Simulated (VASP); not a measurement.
# SiSnGe2 (P-4m2) in VASP: further runs, part 2 of 2

VASP 6.6.1. Earlier steps stand in the parts before.

## (3) Single point, PBEsol

This run uses another cell than the first one, of 24.65 Å³/atom.

Input file INCAR:

```
SYSTEM = SiSnGe2
PREC = Accurate
ENCUT = 500
EDIFF = 1E-6
ISMEAR = 0
SIGMA = 0.1
LREAL = .False.
LASPH = .True.
NELM = 120
ALGO = Normal
ISIF = 2
LWAVE = .False.
LCHARG = .False.
GGA = PS
NBANDS = 31
GGA_COMPAT = .False.
```

Input file KPOINTS:

```
Automatic mesh
0
Gamma
  10 10 8
  0 0 0
```

Input file POSCAR:

```
SiSnGe2
1.0
    4.1054516851      0.0000000000      0.0000000000
    0.0000000000      4.1054516851      0.0000000000
    0.0000000000      0.0000000000      5.8503926895
Si Sn Ge
1 1 2
Direct
    0.0000000000      0.0000000000      0.0000000000
    0.5000000000      0.5000000000      0.5000000000
    0.5000000000      0.0000000000      0.7744908095
    0.0000000000      0.5000000000      0.2255091905
```

Potentials or basis: VASP PAW PBE potentials, release 64 (Si, Sn_d, Ge_d).

Command:

```bash
cat potpaw_PBE.64/Si/POTCAR potpaw_PBE.64/Sn_d/POTCAR potpaw_PBE.64/Ge_d/POTCAR > POTCAR
mpirun -np 1 vasp_std > vasp.out
```

OUTCAR:

```text
SYSTEM = SiSnGe2
   PREC = Accurate
   ENCUT = 500
   EDIFF = 1E-6
   ISMEAR = 0
   LREAL = .False.
   LASPH = .True.
   NELM = 120
   ISIF = 2
   GGA = PS

 ion  position               nearest neighbor table
   1  0.000  0.000  0.000-   3 2.44   4 2.44   4 2.44   3 2.44
   2  0.500  0.500  0.500-   3 2.61   4 2.61   3 2.61   4 2.61
   3  0.500  0.000  0.774-   1 2.44   1 2.44   2 2.61   2 2.61
   4  0.000  0.500  0.226-   1 2.44   1 2.44   2 2.61   2 2.61

  LATTYP: Found a simple tetragonal cell.
 ALAT       =     4.1054516851
 C/A-ratio  =     1.4250302131

[... 1006 lines left out ...]
     31      11.9782      0.00000

 [... further k-points ...]
[... 5 lines left out ...]
  --------------------------------------------------------------------------------------
  -------------------------------------------------------------------------------------
  Total       -0.0549773     -0.0549773     -0.0596540      0.0000000      0.0000000      0.0000000
  in kB       -0.8932796     -0.8932796     -0.9692673      0.0000000      0.0000000      0.0000000
  external PRESSURE =      -0.9186088 kB  Pullay stress =       0.0000000 kB

 VOLUME and BASIS-vectors are now :
 -----------------------------------------------------------------------------
  energy-cutoff  :      500.00
  volume of cell :       98.61
      direct lattice vectors                 reciprocal lattice vectors
     4.105451685  0.000000000  0.000000000     0.243578558  0.000000000  0.000000000
     0.000000000  4.105451685  0.000000000     0.000000000  0.243578558  0.000000000
     0.000000000  0.000000000  5.850392689     0.000000000  0.000000000  0.170928697

 POSITION                                       TOTAL-FORCE (eV/Angst)
 -----------------------------------------------------------------------------------
      0.00000      0.00000      0.00000         0.000000     -0.000000      0.000000
      2.05273      2.05273      2.92520         0.000000      0.000000      0.000000
      2.05273      0.00000      4.53108         0.000000     -0.000000     -0.003550
      0.00000      2.05273      1.31932         0.000000     -0.000000      0.003550
 -----------------------------------------------------------------------------------
    total drift:                                0.000000      0.000000      0.000000

  FREE ENERGIE OF THE ION-ELECTRON SYSTEM (eV)
  ---------------------------------------------------
  free  energy   TOTEN  =       -19.5899323124 eV

  energy  without entropy=      -19.5893611304  energy(sigma->0) =      -19.58964672
```

OSZICAR:

```text
N       E                     dE             d eps       ncg     rms          rms(c)
DAV:   1     0.409737335447E+03    0.40974E+03   -0.22402E+04  7429   0.312E+03
DAV:   2     0.550889307789E+02   -0.35465E+03   -0.34018E+03  6510   0.765E+02
DAV:   3    -0.158939615229E+02   -0.70983E+02   -0.70122E+02  7701   0.199E+02
DAV:   4    -0.198282141791E+02   -0.39343E+01   -0.39306E+01  7527   0.542E+01
DAV:   5    -0.199226166534E+02   -0.94402E-01   -0.94397E-01  7996   0.915E+00    0.519E+00
DAV:   6    -0.196863353535E+02    0.23628E+00   -0.14690E-01  8922   0.342E+00    0.298E+00
DAV:   7    -0.195884638933E+02    0.97871E-01   -0.18301E-01  7454   0.332E+00    0.300E-01
DAV:   8    -0.195892643963E+02   -0.80050E-03   -0.21613E-02  7833   0.157E+00    0.144E-01
DAV:   9    -0.195897953723E+02   -0.53098E-03   -0.21341E-03  7574   0.309E-01    0.701E-02
DAV:  10    -0.195899012605E+02   -0.10589E-03   -0.20756E-04  9856   0.115E-01    0.308E-02
DAV:  11    -0.195899320502E+02   -0.30790E-04   -0.39865E-05  7371   0.502E-02    0.614E-03
DAV:  12    -0.195899323124E+02   -0.26219E-06   -0.36373E-06  7066   0.184E-02
   1 F= -.19589932E+02 E0= -.19589647E+02  d E =-.571182E-03
```

stdout:

```text
POSCAR found type information on POSCAR SiSnGe
 POSCAR found :  3 types and       4 ions
 scaLAPACK will be used
 -----------------------------------------------------------------------------
|                                                                             |
|                                                                             |
|     You enforced a specific xc type in the INCAR file but a different       |
|     I HOPE YOU KNOW WHAT YOU ARE DOING!                                     |
|                                                                             |
 -----------------------------------------------------------------------------

 LDA part: xc-table for (Slater+PW92), standard interpolation
 POSCAR, INCAR and KPOINTS ok, starting setup
 FFT: planning ... GRIDC
 FFT: planning ... GRID_SOFT
 FFT: planning ... GRID
 WAVECAR not read
 entering main loop
```

Wall time 2.8 min (1 thread of Intel Xeon Platinum 8488C (Sapphire Rapids), shared host); peak memory 0.4 GiB.

What came out:

```yaml
Free_energy: -19.5899 eV
Pressure: -0.1 GPa
Largest_force: 0.004 eV/Å
Band_gap_on_the_k_mesh: zero (filled and empty bands overlap)
```

Forces in eV/Å, atoms in the order of the input:
```
Si   0.000  0.000  0.000
Sn   0.000  0.000  0.000
Ge   0.000  0.000 -0.004
Ge   0.000  0.000  0.004
```

Caveat: semilocal functionals underestimate gaps, so a narrow gap can read as zero; the PAW data sets were made with another functional, which shifts forces and pressure a little; spin-orbit coupling is left out, which moves the levels of the heavy elements.
